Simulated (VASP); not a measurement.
# CdIr (P4mm) in VASP: notebook, part 2 of 2

VASP 6.6.1. The steps go on from the part before.

## (3) Single point, PBE (17.89 Å³/atom)

This run uses another cell than the first one, of 17.89 Å³/atom.

Contents of INCAR:

```
  ALGO = Normal
  EDIFF = 1E-6
  ENCUT = 500
  GGA = PE
  GGA_COMPAT = False
  ISIF = 2
  ISMEAR = -1
  LASPH = True
  LCHARG = False
  LREAL = False
  LWAVE = False
  NBANDS = 18
  NELM = 120
  PREC = Accurate
  SIGMA = 0.05
```

Contents of KPOINTS:

```
k-points
0
Gamma
  8 8 8
```

Contents of POSCAR:

```
CdIr
1.0
    3.2618686285      0.0000000000      0.0000000000
    0.0000000000      3.2618686285      0.0000000000
    0.0000000000      0.0000000000      3.3634484178
Cd Ir
1 1
Direct
    0.0000000000      0.0000000000      0.7424761500
    0.5000000000      0.5000000000      0.0187378300
```

Potentials or basis: VASP PAW PBE potentials, release 64 (Cd, Ir).

Started as:

```console
$ cat potpaw_PBE.64/Cd/POTCAR potpaw_PBE.64/Ir/POTCAR > POTCAR
$ mpirun -np 1 vasp_std > vasp.out
```

OUTCAR:

```text
EDIFF = 1E-6
   ENCUT = 500
   GGA = PE
   ISIF = 2
   ISMEAR = -1
   LASPH = True
   LREAL = False
   NELM = 120
   PREC = Accurate

 ion  position               nearest neighbor table
   1  0.000  0.000  0.742-   2 2.49   2 2.49   2 2.49   2 2.49   2 3.35   2 3.35   2 3.35   2 3.35

   2  0.500  0.500  0.019-   1 2.49   1 2.49   1 2.49   1 2.49   1 3.35   1 3.35   1 3.35   1 3.35

  LATTYP: Found a simple tetragonal cell.
 ALAT       =     3.2618686285
 C/A-ratio  =     1.0311415942

  Lattice vectors:

 A1 = (   3.2618686285,   0.0000000000,   0.0000000000)
 A2 = (   0.0000000000,   3.2618686285,   0.0000000000)
 A3 = (   0.0000000000,   0.0000000000,   3.3634484178)

Analysis of symmetry for initial positions (statically):
=====================================================================
 Subroutine PRICEL returns:
 Original cell was already a primitive cell.

 Routine SETGRP: Setting up the symmetry group for a
 simple tetragonal supercell.

 Subroutine GETGRP returns: Found  8 space group operations
 (whereof  8 operations were pure point group operations)
 out of a pool of 16 trial point group operations.

The static configuration has the point symmetry C_4v.

Analysis of symmetry for dynamics (positions and initial velocities):
=====================================================================
 Subroutine PRICEL returns:
 Original cell was already a primitive cell.

 Routine SETGRP: Setting up the symmetry group for a
 simple tetragonal supercell.

 Subroutine GETGRP returns: Found  8 space group operations
 (whereof  8 operations were pure point group operations)
 out of a pool of 16 trial point group operations.

The dynamic configuration has the point symmetry C_4v.

 Subroutine INISYM returns: Found  8 space group operations
 (whereof  8 operations are pure point group operations),
 and found     1 'primitive' translations

----------------------------------------------------------------------------------------

                                     Primitive cell

  volume of cell :      35.7864

  direct lattice vectors                    reciprocal lattice vectors
     3.261868628  0.000000000  0.000000000     0.306572739  0.000000000  0.000000000
     0.000000000  3.261868628  0.000000000     0.000000000  0.306572739  0.000000000
     0.000000000  0.000000000  3.363448418     0.000000000  0.000000000  0.297313910

  length of vectors
     3.261868628  3.261868628  3.363448418     0.306572739  0.306572739  0.297313910

  position of ions in fractional coordinates (direct lattice)
     0.000000000  0.000000000  0.742476150
     0.500000000  0.500000000  0.018737830

  ion indices of the primitive-cell ions
   primitive index   ion index
                 1           1
                 2           2

----------------------------------------------------------------------------------------

 KPOINTS: k-points

Automatic generation of k-mesh.
 Grid dimensions read from file:
 generate k-points for:    8    8    8

 Generating k-lattice:

  Cartesian coordinates                     Fractional coordinates (reciprocal lattice)
     0.038321592  0.000000000  0.000000000     0.125000000  0.000000000  0.000000000
     0.000000000  0.038321592  0.000000000     0.000000000  0.125000000  0.000000000
     0.000000000  0.000000000  0.037164239     0.000000000  0.000000000  0.125000000

  Length of vectors
     0.038321592  0.038321592  0.037164239

  Shift w.r.t. Gamma in fractional coordinates (k-lattice)
     0.000000000  0.000000000  0.000000000

 Subroutine IBZKPT returns following result:
 ===========================================

 Found     75 irreducible k-points:

 Following reciprocal coordinates:
            Coordinates               Weight
  0.000000  0.000000  0.000000      1.000000
  0.125000  0.000000  0.000000      4.000000
  0.250000  0.000000  0.000000      4.000000
  0.375000  0.000000  0.000000      4.000000
  0.500000  0.000000  0.000000      2.000000
  0.125000  0.125000  0.000000      4.000000
[... 16 lines left out ...]
  0.375000  0.125000  0.125000     16.000000
  0.500000  0.125000  0.125000      8.000000
 [... further k-points ...]
   k-points           NKPTS =     75   k-points in BZ     NKDIM =     75   number of bands    NBANDS=     18
   number of dos      NEDOS =    301   number of ions     NIONS =      2
   total plane-waves  NPLWV =  16128
   dimension x,y,z NGX =    24 NGY =   24 NGZ =   28
   dimension x,y,z NGXF=    48 NGYF=   48 NGZF=   56
   ions per type =               1   1
   NGX,Y,Z   is equivalent  to a cutoff of  12.23, 12.23, 13.84 a.u.
   NGXF,Y,Z  is equivalent  to a cutoff of  24.46, 24.46, 27.68 a.u.
 SYSTEM =  unknown system
   PREC   = accura    normal or accurate (medium, high low for compatibility)
   ISTART =      0    job   : 0-new  1-cont  2-samecut
   ICHARG =      2    charge: 1-file 2-atom 10-const
   ISPIN  =      1    spin polarized calculation?
   LNONCOLLINEAR =      F non collinear calculations
   LSORBIT =      F    spin-orbit coupling
   LASPH  =      T    aspherical Exc in radial PAW
   ENCUT  =  500.0 eV  36.75 Ry    6.06 a.u.   5.95  5.95  6.13*2*pi/ulx,y,z
   NELM   =    120;   NELMIN=  2; NELMDL= -5     # of ELM steps
   EDIFF  = 0.1E-05   stopping-criterion for ELM
   LREAL  =      F    real-space projection
   EDIFFG = 0.1E-04   stopping-criterion for IOM
   NSW    =      0    number of steps for IOM
   IBRION =     -1    ionic relax: 0-MD 1-quasi-New 2-CG
   NFREE  =      0    steps in history (QN), initial steepest desc. (CG)
   ISIF   =      2    stress and relaxation
   ISYM   =      2    0-nonsym 1-usesym 2-fastsym
   POTIM  = 0.5000    time-step for ionic-motion
   TEBEG  =    0.0;   TEEND  =   0.0 temperature during run
   PSTRESS=    0.0 pullay stress
   NELECT =      21.0000    total number of electrons
   NUPDOWN=      -1.0000    fix difference up-down
   EMIN   =  10.00;   EMAX   =-10.00  energy-range for DOS
   EFERMI =   0.00;   METHOD = LEGACY
   ISMEAR =    -1;   SIGMA  =   0.05  broadening in eV -4-tet -1-fermi 0-gaus
   EFERMI_NEDOS =   21; number of points for ismear=-14 and -15
   IALGO  =     38    algorithm
   IMIX   =      4    mixing-type and parameters
     AMIX     =   0.40;   BMIX     =  1.00
     AMIX_MAG =   1.60;   BMIX_MAG =  1.00
  volume/ion in A,a.u.               =      17.89       120.75
  Fermi-wavevector in a.u.,A,eV,Ry     =   1.370594  2.590046 25.558908  1.878527
  Thomas-Fermi vector in A             =   2.496366
   LORBIT       =      0    0 simple, 1 ext, 2 COOP (PROOUT), +10 PAW based schemes
   GGA     = PE    functional components
   LHFCALC =     F    Hartree Fock is set to
   AEXX    =    0.0000 exact exchange contribution
   IVDW    =     0    specifies the selected vdW correction
   LEPSILON=     F    determine dielectric tensor
   LRPA    =     F    only Hartree local field effects (RPA)
 non-spin polarized calculation
  energy-cutoff  :      500.00
  volume of cell :       35.79
 maximum number of plane-waves:       928
 NGX is ok and might be reduce to    24

 number of electron      20.9999996 magnetization

 Free energy of the ion-electron system (eV)
  ---------------------------------------------------
  ext. energy  EPLUGINS =         0.00000000
  ---------------------------------------------------
  free energy    TOTEN  =        -7.12419587 eV

  energy without entropy =       -7.09983127  energy(sigma->0) =       -7.11201357

 E-fermi :   4.6021     XC(G=0): -12.1624

 val. band max:        4.5996673012   @ k =   0.1250   0.1250   0.3750
 cond. band min:       4.6088153136   @ k =   0.3750   0.0000   0.1250
 fundamental gap:      0.0091480124
 Fermi energy:         4.6021490818

 k-point     1 :       0.0000    0.0000    0.0000
  band No.  band energies     occupation
      1      -4.5635      2.00000
      2      -4.2692      2.00000
      3      -3.9036      2.00000
      4      -3.6938      2.00000
      5      -3.2393      2.00000
      6      -3.2393      2.00000
[... 10 lines left out ...]
     17      18.6534      0.00000
     18      23.7148      0.00000
[... 463 lines left out ...]
 k-point    24 :       0.5000    0.1250    0.1250
  band No.  band energies     occupation
      1      -3.9913      2.00000
      2      -3.9796      2.00000
      3      -3.8302      2.00000
      4      -3.5387      2.00000
      5      -3.4039      2.00000
      6       0.1681      2.00000
[... 10 lines left out ...]
     17      20.8001      0.00000
     18      22.3385      0.00000

 [... further k-points ...]

------------------------ aborting loop because EDIFF is reached ----------------------------------------

  FORCE on cell =-STRESS in cart. coord.  units (eV):
  Direction    XX          YY          ZZ          XY          YZ          ZX
  --------------------------------------------------------------------------------------
  -------------------------------------------------------------------------------------
  Total        8.1127775      8.1127775     -0.0238765      0.0000000      0.0000000      0.0000000
  in kB      363.2138885    363.2138885     -1.0689668      0.0000000      0.0000000      0.0000000
  external PRESSURE =     241.7862700 kB  Pullay stress =       0.0000000 kB

 VOLUME and BASIS-vectors are now :
 -----------------------------------------------------------------------------
  energy-cutoff  :      500.00
  volume of cell :       35.79
      direct lattice vectors                 reciprocal lattice vectors
     3.261868628  0.000000000  0.000000000     0.306572739  0.000000000  0.000000000
     0.000000000  3.261868628  0.000000000     0.000000000  0.306572739  0.000000000
     0.000000000  0.000000000  3.363448418     0.000000000  0.000000000  0.297313910

 POSITION                                       TOTAL-FORCE (eV/Angst)
 -----------------------------------------------------------------------------------
      0.00000      0.00000      2.49728         0.000000      0.000000     -4.002895
      1.63093      1.63093      0.06302         0.000000     -0.000000      4.002895
 -----------------------------------------------------------------------------------
    total drift:                                0.000000      0.000000      0.000131

  FREE ENERGIE OF THE ION-ELECTRON SYSTEM (eV)
  ---------------------------------------------------
  free  energy   TOTEN  =        -7.1241958676 eV

  energy  without entropy=       -7.0998312728  energy(sigma->0) =       -7.11201357
```

OSZICAR:

```text
N       E                     dE             d eps       ncg     rms          rms(c)
DAV:   1     0.156074447706E+03    0.15607E+03   -0.10029E+04  2700   0.112E+03
DAV:   2    -0.348516874932E+01   -0.15956E+03   -0.14999E+03  2728   0.308E+02
DAV:   3    -0.738296892822E+01   -0.38978E+01   -0.38772E+01  3184   0.569E+01
DAV:   4    -0.740713516977E+01   -0.24166E-01   -0.24161E-01  2934   0.398E+00
DAV:   5    -0.740759758740E+01   -0.46242E-03   -0.46241E-03  3010   0.592E-01    0.139E+01
DAV:   6    -0.717115915778E+01    0.23644E+00   -0.33409E-01  3000   0.806E+00    0.877E+00
DAV:   7    -0.712586433599E+01    0.45295E-01   -0.11470E-01  2890   0.329E+00    0.229E+00
DAV:   8    -0.712449877858E+01    0.13656E-02   -0.21978E-02  2920   0.203E+00    0.433E-01
DAV:   9    -0.712418535452E+01    0.31342E-03   -0.92994E-04  2978   0.356E-01    0.105E-01
DAV:  10    -0.712418322785E+01    0.21267E-05   -0.24281E-04  2872   0.107E-01    0.427E-02
DAV:  11    -0.712419664478E+01   -0.13417E-04   -0.17721E-05  2936   0.448E-02    0.310E-02
DAV:  12    -0.712419586758E+01    0.77719E-06   -0.12716E-06  1614   0.157E-02
   1 F= -.71241959E+01 E0= -.71120136E+01  d E =-.243646E-01
```

stdout:

```text
POSCAR found type information on POSCAR CdIr
 POSCAR found :  2 types and       2 ions
 scaLAPACK will be used
 LDA part: xc-table for (Slater+PW92), standard interpolation
 POSCAR, INCAR and KPOINTS ok, starting setup
 FFT: planning ... GRIDC
 FFT: planning ... GRID_SOFT
 FFT: planning ... GRID
 WAVECAR not read
 entering main loop
```

Wall time 32 s (1 thread of Intel Xeon 8481C, shared host); peak memory 0.18 GiB.

Results:

```
Free energy            : -7.1242 eV
Pressure               : 24.2 GPa
Largest force          : 4.003 eV/Å
Band gap on the k mesh : zero (an odd number of electrons rules out a gap without spin polarisation)
```

Forces on the atoms (eV/Å):
```
Cd   0.000  0.000 -4.003
Ir   0.000  0.000  4.003
```

Caveat: the stress differs along the axes, from -0 to 36 GPa; spin-orbit coupling is left out, which moves the levels of the heavy elements; forces of over 1 eV/Å act on the atoms, so gaps and moduli don't describe the material at rest.

## (4) Single point, PBE (18.62 Å³/atom)

This run uses another cell than the first one, of 18.62 Å³/atom.

Contents of INCAR:

```
SYSTEM = CdIr
PREC     = Accurate       ! precision mode
ENCUT    = 500            ! plane-wave cutoff, eV
EDIFF    = 1E-6           ! SCF threshold, eV
ISMEAR   = -1             ! smearing method
SIGMA    = 0.05           ! smearing width, eV
LREAL    = .FALSE.        ! projectors in reciprocal space
LASPH    = .TRUE.         ! aspherical terms in the spheres
NELM     = 120            ! most SCF steps
ALGO     = Normal         ! electronic algorithm
ISIF     = 2              ! what is computed and relaxed
LWAVE    = .FALSE.        ! write WAVECAR
LCHARG   = .TRUE.         ! write CHGCAR
GGA      = PE             ! functional
LELF     = .TRUE.         ! ELF
LVHAR    = .TRUE.       
NBANDS   = 18             ! bands
GGA_COMPAT= .FALSE.
```

Contents of KPOINTS:

```
Automatic mesh
0
G
  8 8 8
  0 0 0
```

Contents of POSCAR:

```
CdIr
1.0
    3.3056573252      0.0000000000      0.0000000000
    0.0000000000      3.3056573252      0.0000000000
    0.0000000000      0.0000000000      3.4086007643
Cd Ir
1 1
Direct
    0.0000000000      0.0000000000      0.7424761500
    0.5000000000      0.5000000000      0.0187378300
```

Started as:

```console
$ cat potpaw_PBE.64/Cd/POTCAR potpaw_PBE.64/Ir/POTCAR > POTCAR
$ mpirun -np 1 vasp_std > vasp.out
```

Wall time 24 s (1 thread of Intel Xeon (Emerald Rapids), shared host); peak memory 0.18 GiB.

Results (log left out):

| Item | Value |
| --- | --- |
| Free energy | -7.3067 eV |
| Pressure | 16.0 GPa |
| Largest force | 3.380 eV/Å |
| Band gap on the k mesh | zero (an odd number of electrons rules out a gap without spin polarisation) |

Forces on the atoms (eV/Å):
```
Cd   0.000  0.000 -3.380
Ir   0.000  0.000  3.380
```

Stress tensor (GPa, compression positive):
```
25.88  0.00  0.00
 0.00 25.88  0.00
 0.00  0.00 -3.65
```

Levels at points of the mesh, in eV from the Fermi level:
| k point | band 7 | band 8 | band 9 | band 10 | band 11 | band 12 | band 13 | band 14 |
| --- | --- | --- | --- | --- | --- | --- | --- | --- |
| (0.00, 0.00, 0.00) | -2.76 | -1.89 | -0.47 | -0.47 | 0.19 | 6.76 | 6.76 | 8.33 |
| (0.50, 0.00, 0.00) | -3.60 | -1.87 | -1.43 | -0.74 | 0.11 | 0.71 | 8.76 | 10.08 |
| (0.50, 0.50, 0.00) | -1.99 | -1.50 | -1.50 | 0.24 | 0.24 | 0.36 | 3.64 | 5.36 |
| (0.00, 0.00, 0.50) | -2.96 | -2.01 | -1.31 | -1.31 | 0.10 | 0.91 | 10.65 | 10.65 |
| (0.50, 0.00, 0.50) | -2.83 | -0.92 | -0.50 | -0.27 | 0.37 | 0.76 | 2.88 | 4.91 |
| (0.50, 0.50, 0.50) | -2.98 | -2.98 | 0.40 | 0.40 | 3.43 | 3.89 | 3.89 | 4.86 |

Caveat: the stress differs along the axes, from -4 to 26 GPa; spin-orbit coupling is left out, which moves the levels of the heavy elements; forces of over 1 eV/Å act on the atoms, so gaps and moduli don't describe the material at rest.

## (5) Summary

| cell | gap on the mesh (eV) | pressure (GPa) | largest force (eV/Å) |
| --- | --- | --- | --- |
| a = 3.348, b = 3.348, c = 3.453 Å, 2 atoms | none | 9.5 | 2.84 |
| a = 3.262, b = 3.262, c = 3.363 Å, 2 atoms | none | 24.2 | 4.00 |
| a = 3.306, b = 3.306, c = 3.409 Å, 2 atoms | none | 16.0 | 3.38 |

Alike in all rows: task single point; level PBE; potentials or basis VASP PAW PBE potentials, release 64 (Cd, Ir); no spin polarisation; k mesh 8 × 8 × 8; cutoff (eV) 500; smearing fermi-dirac 0.05 eV.

Caveats: spin-orbit coupling is left out, which moves the levels of the heavy elements; forces of over 1 eV/Å act on the atoms, so gaps and moduli don't describe the material at rest; the stress differs along the axes, from -6 to 17 GPa (at least some runs); the stress differs along the axes, from -0 to 36 GPa (at least some runs); the stress differs along the axes, from -4 to 26 GPa (at least some runs).

Absolute energies hang on the potentials; compare differences alone.
